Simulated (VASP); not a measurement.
# SnO2 (C2/m) in VASP: single point with LDA

Aim: the single point of SnO2 with LDA.

Everything below comes from runs of VASP 6.6.1. Logs are shortened: lines on timing, memory, paths and dates and some standing lists are left out, and cuts for length are marked.

### Step 1. The cell of the first run

The structure is monoclinic, space group C2/m (No. 12). Conventional cell: a = 10.928 Å, b = 3.972 Å, c = 3.972 Å, α = 90.00°, β = 111.32°, γ = 90.00°. Sn (site symmetry m) has 6 O at 2.03 to 2.07 Å within 2.7 Å. O (site symmetry m) has 3 Sn at 2.04 to 2.07 Å and 2 O at 2.54 Å within 2.7 Å. Within 2.7 Å of O (site symmetry m) lie 3 Sn at 2.03 to 2.07 Å and 2 O at 2.52 to 2.57 Å.

### Step 2. Single point, LDA (atoms displaced along a vibrational mode)

The input, INCAR:

```
SYSTEM = SnO2
ALGO = Normal ; EDIFF = 1E-6
ENCUT = 520 ; GGA = CA
ISIF = 2 ; ISMEAR = 0
LASPH = .True. ; LCHARG = .False.
LREAL = .False. ; LWAVE = .False.
NBANDS = 35 ; NELM = 100
PREC = Accurate ; SIGMA = 0.05
```

The input, KPOINTS:

```
k-points
0
Gamma
  10 10 10
  0 0 0
```

The input, POSCAR:

```
SnO2
1.0
   -1.9861130365      1.9861130365      5.0901677903
    1.9861130365     -1.9861130365      5.0901677903
    1.9861130365      1.9861130365     -5.0901677903
Sn O
2 4
Direct
    0.7562084543      0.2500000000      0.5062084543
   -0.0062084543      0.0000000000     -0.0062084543
    0.8064381337      0.7969975834      0.0094405503
    0.9435618663      0.4530024166      0.4905594497
    0.2066123813      0.2030024166      0.0036099647
    0.5433876187      0.0469975834      0.4963900353
```

Potentials or basis: VASP PAW LDA potentials, release 64 (Sn_d, O).

Command:

```
$ cat potpaw_LDA.64/Sn_d/POTCAR potpaw_LDA.64/O/POTCAR > POTCAR
$ mpirun -np 1 vasp_std > vasp.out
```

OUTCAR:

```text
SYSTEM = SnO2
   EDIFF = 1E-6
   ENCUT = 520
   GGA = CA
   ISIF = 2
   ISMEAR = 0
   LASPH = .True.
   LREAL = .False.
   NELM = 100
   PREC = Accurate

 ion  position               nearest neighbor table
   1  0.756  0.250  0.506-   5 2.03   3 2.04   3 2.04   5 2.05   6 2.07   4 2.07   2 3.20   2 3.23
                             2 3.23   2 3.26
   2  0.994  0.000  0.994-   6 2.03   4 2.04   4 2.04   6 2.05   5 2.07   3 2.07   1 3.20   1 3.23
                             1 3.23   1 3.26
   3  0.806  0.797  0.009-   1 2.04   1 2.04   2 2.07
   4  0.944  0.453  0.491-   2 2.04   2 2.04   1 2.07
   5  0.207  0.203  0.004-   1 2.03   1 2.05   2 2.07
   6  0.543  0.047  0.496-   2 2.03   2 2.05   1 2.07

  LATTYP: Found a body centered tetragonal cell.
 ALAT       =     3.9722260730
 C/A-ratio  =     2.5628792001

  Lattice vectors:

 A1 = (  -1.9861130365,   1.9861130365,   5.0901677903)
 A2 = (   1.9861130365,  -1.9861130365,   5.0901677903)
 A3 = (   1.9861130365,   1.9861130365,  -5.0901677903)

Analysis of symmetry for initial positions (statically):
=====================================================================
 Subroutine PRICEL returns:
 Original cell was already a primitive cell.

 Routine SETGRP: Setting up the symmetry group for a
 body centered tetragonal supercell.

 Subroutine GETGRP returns: Found  4 space group operations
 (whereof  2 operations were pure point group operations)
 out of a pool of 16 trial point group operations.

The static configuration has the point symmetry C_1h.
 The point group associated with its full space group is C_2h.

Analysis of symmetry for dynamics (positions and initial velocities):
=====================================================================
 Subroutine PRICEL returns:
 Original cell was already a primitive cell.

 Routine SETGRP: Setting up the symmetry group for a
 body centered tetragonal supercell.

 Subroutine GETGRP returns: Found  4 space group operations
 (whereof  2 operations were pure point group operations)
 out of a pool of 16 trial point group operations.

The dynamic configuration has the point symmetry C_1h.
 The point group associated with its full space group is C_2h.

 Subroutine INISYM returns: Found  4 space group operations
 (whereof  2 operations are pure point group operations),
 and found     1 'primitive' translations

----------------------------------------------------------------------------------------

                                     Primitive cell
[... 103 lines left out ...]
   IBRION =     -1    ionic relax: 0-MD 1-quasi-New 2-CG
   NFREE  =      0    steps in history (QN), initial steepest desc. (CG)
   ISIF   =      2    stress and relaxation
   ISYM   =      2    0-nonsym 1-usesym 2-fastsym
   POTIM  = 0.5000    time-step for ionic-motion
   TEBEG  =    0.0;   TEEND  =   0.0 temperature during run
   PSTRESS=    0.0 pullay stress
   NELECT =      52.0000    total number of electrons
   NUPDOWN=      -1.0000    fix difference up-down
   EMIN   =  10.00;   EMAX   =-10.00  energy-range for DOS
   EFERMI =   0.00;   METHOD = LEGACY
   ISMEAR =     0;   SIGMA  =   0.05  broadening in eV -4-tet -1-fermi 0-gaus
   EFERMI_NEDOS =   21; number of points for ismear=-14 and -15
   IALGO  =     38    algorithm
   IMIX   =      4    mixing-type and parameters
     AMIX     =   0.40;   BMIX     =  1.00
     AMIX_MAG =   1.60;   BMIX_MAG =  1.00
  volume/ion in A,a.u.               =      13.39        90.33
  Fermi-wavevector in a.u.,A,eV,Ry     =   1.416259  2.676341 27.290414  2.005789
  Thomas-Fermi vector in A             =   2.537612
   LORBIT       =      0    0 simple, 1 ext, 2 COOP (PROOUT), +10 PAW based schemes
   GGA     = CA    functional components
   LHFCALC =     F    Hartree Fock is set to
   AEXX    =    0.0000 exact exchange contribution
   IVDW    =     0    specifies the selected vdW correction
   LEPSILON=     F    determine dielectric tensor
   LRPA    =     F    only Hartree local field effects (RPA)
 non-spin polarized calculation
 Gauss-broadening in eV      SIGMA  =   0.05
  energy-cutoff  :      520.00
  volume of cell :       80.32
 maximum number of plane-waves:      2202
 NGX is ok and might be reduce to    48

 number of electron      52.0000000 magnetization

 Free energy of the ion-electron system (eV)
  ---------------------------------------------------
  ext. energy  EPLUGINS =         0.00000000
  ---------------------------------------------------
  free energy    TOTEN  =       -41.72719249 eV

  energy without entropy =      -41.72719249  energy(sigma->0) =      -41.72719249

 E-fermi :   4.1795     XC(G=0): -10.9691

 val. band max:        3.9664465898   @ k =   0.3000   0.3000   0.2000
 cond. band min:       5.7084193671   @ k =   0.0000   0.0000   0.0000
 fundamental gap:      1.7419727772
 Fermi energy:         4.1794936881

 k-point     1 :       0.0000    0.0000    0.0000
  band No.  band energies     occupation
      1     -16.3470      2.00000
      2     -16.3263      2.00000
      3     -16.1805      2.00000
      4     -15.6126      2.00000
      5     -15.4845      2.00000
      6     -15.4836      2.00000
[... 901 lines left out ...]
     34      15.4855      0.00000
     35      15.8297      0.00000

 [... further k-points ...]

------------------------ aborting loop because EDIFF is reached ----------------------------------------

  FORCE on cell =-STRESS in cart. coord.  units (eV):
  Direction    XX          YY          ZZ          XY          YZ          ZX
  --------------------------------------------------------------------------------------
  -------------------------------------------------------------------------------------
  Total        0.3824000      0.4177262      0.5525982      0.0000000     -0.7141957      0.0000000
  in kB        7.6283114      8.3330164     11.0235141      0.0000000    -14.2471426      0.0000000
  external PRESSURE =       8.9949473 kB  Pullay stress =       0.0000000 kB

 VOLUME and BASIS-vectors are now :
 -----------------------------------------------------------------------------
  energy-cutoff  :      520.00
  volume of cell :       80.32
      direct lattice vectors                 reciprocal lattice vectors
    -1.986113036  1.986113036  5.090167790     0.000000000  0.251748008  0.098228589
     1.986113036 -1.986113036  5.090167790     0.251748008  0.000000000  0.098228589
     1.986113036  1.986113036 -5.090167790     0.251748008  0.251748008  0.000000000

 POSITION                                       TOTAL-FORCE (eV/Angst)
 -----------------------------------------------------------------------------------
      0.00000      2.01077      2.54508         0.000000     -0.242845      0.012936
      0.00000      3.94756      0.00000         0.000000      0.242845     -0.012936
      0.00000      0.03750      8.11370         0.000000     -0.047498     -0.026705
      0.00000      1.94861      4.61172        -0.000000      0.047498      0.026705
      0.00000      0.01434      2.06663        -0.000000     -0.011106      0.034638
     -0.00000      1.97177      0.47845         0.000000      0.011106     -0.034638
 -----------------------------------------------------------------------------------
    total drift:                               -0.000000      0.000000     -0.000000

  FREE ENERGIE OF THE ION-ELECTRON SYSTEM (eV)
  ---------------------------------------------------
  free  energy   TOTEN  =       -41.7271924888 eV

  energy  without entropy=      -41.7271924888  energy(sigma->0) =      -41.72719249
```

OSZICAR:

```text
N       E                     dE             d eps       ncg     rms          rms(c)
DAV:   1     0.640443939671E+03    0.64044E+03   -0.25526E+04 21607   0.225E+03
DAV:   2     0.557502769546E+02   -0.58469E+03   -0.55081E+03 21620   0.607E+02
DAV:   3    -0.427348978126E+02   -0.98485E+02   -0.96824E+02 21348   0.210E+02
DAV:   4    -0.479776087195E+02   -0.52427E+01   -0.52043E+01 24701   0.531E+01
DAV:   5    -0.481206658003E+02   -0.14306E+00   -0.14286E+00 24192   0.919E+00    0.160E+01
DAV:   6    -0.417707159797E+02    0.63499E+01   -0.18170E+01 31987   0.673E+01    0.638E+00
DAV:   7    -0.418225960206E+02   -0.51880E-01   -0.22393E+00 21672   0.825E+00    0.326E+00
DAV:   8    -0.417443685105E+02    0.78228E-01   -0.26378E-01 30769   0.489E+00    0.782E-01
DAV:   9    -0.417269941810E+02    0.17374E-01   -0.49515E-02 31163   0.359E+00    0.146E-01
DAV:  10    -0.417271795156E+02   -0.18533E-03   -0.44112E-03 28588   0.640E-01    0.574E-02
DAV:  11    -0.417271904274E+02   -0.10912E-04   -0.33755E-04 31836   0.240E-01    0.192E-02
DAV:  12    -0.417271979366E+02   -0.75092E-05   -0.47048E-05 23161   0.477E-02    0.178E-02
DAV:  13    -0.417271923293E+02    0.56072E-05   -0.22861E-05 26084   0.661E-02    0.256E-03
DAV:  14    -0.417271924888E+02   -0.15950E-06   -0.27529E-06 17081   0.153E-02
   1 F= -.41727192E+02 E0= -.41727192E+02  d E =-.179700E-11
```

Run time: 30 min. Hardware: 1 thread of Intel Xeon (Emerald Rapids), shared host; peak memory 0.71 GiB.

Results:

* Free energy: -41.7272 eV
* Pressure: 0.9 GPa
* Largest force: 0.243 eV/Å
* Band gap on the k mesh: 1.74 eV (least direct gap 2.15 eV)

Forces on the atoms (eV/Å):
```
Sn   0.000 -0.243  0.013
Sn   0.000  0.243 -0.013
O    0.000 -0.047 -0.027
O    0.000  0.047  0.027
O    0.000 -0.011  0.035
O    0.000  0.011 -0.035
```

Stress tensor (GPa, compression positive):
```
 0.76  0.00  0.00
 0.00  0.83 -1.42
 0.00 -1.42  1.10
```

Caveat: the cell differs from its parent crystal (atoms displaced along a vibrational mode); spin-orbit coupling is left out, which moves the levels of the heavy elements.
